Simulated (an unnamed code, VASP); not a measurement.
## Hg: VASP beside the unnamed code

```xyz
2
Lattice="-2.9298 2.9298 1.5726 2.9298 -2.9298 1.5726 2.9298 2.9298 -1.5726" Properties=species:S:1:pos:R:3 pbc="T T T"
Hg    0.0000    2.9298    0.7863
Hg    0.0000    0.0000    0.0000
```

Alike in both runs: task single point; functional r2SCAN; k mesh 6 × 6 × 6; occupations gaussian, width 0.1 eV; no spin polarisation.

|  | VASP | unnamed code |
| --- | --- | --- |
| version | VASP 6.6.1 | unnamed code |
| potentials or method | VASP PAW PBE potentials, release 64 (Hg) | scalar-relativistic, plane waves, PAW |
| plane-wave cutoff (eV) | 550 | 500 |
| valence electrons in the cell | 24 | 40 |

VASP gave:

| Property | Result |
| --- | --- |
| gap on the k mesh at the Fermi level (eV) | none |
| pressure (GPa) | -0.2 |
| traceless stress, the component that is largest in VASP (GPa) | 0.36 |

**Question.** Which values does the unnamed code return?

**Answer.** gap on the k mesh at the Fermi level (eV): none; pressure (GPa): -0.5; traceless stress, the component that is largest in VASP (GPa): 0.40.

VASP's potentials were made for PBE, not for r2SCAN. A gap of «none» marks a metal or a gap that the smearing closes. The functional is the same, so the differences come from potentials, cutoffs and numerics. VASP's potentials hold 24 valence electrons a cell and the unnamed code's 40, so a difference there can come from the potentials and not from the codes.

The k mesh is coarse, so the values compare programs but aren't converged. Spin-orbit coupling is off throughout.
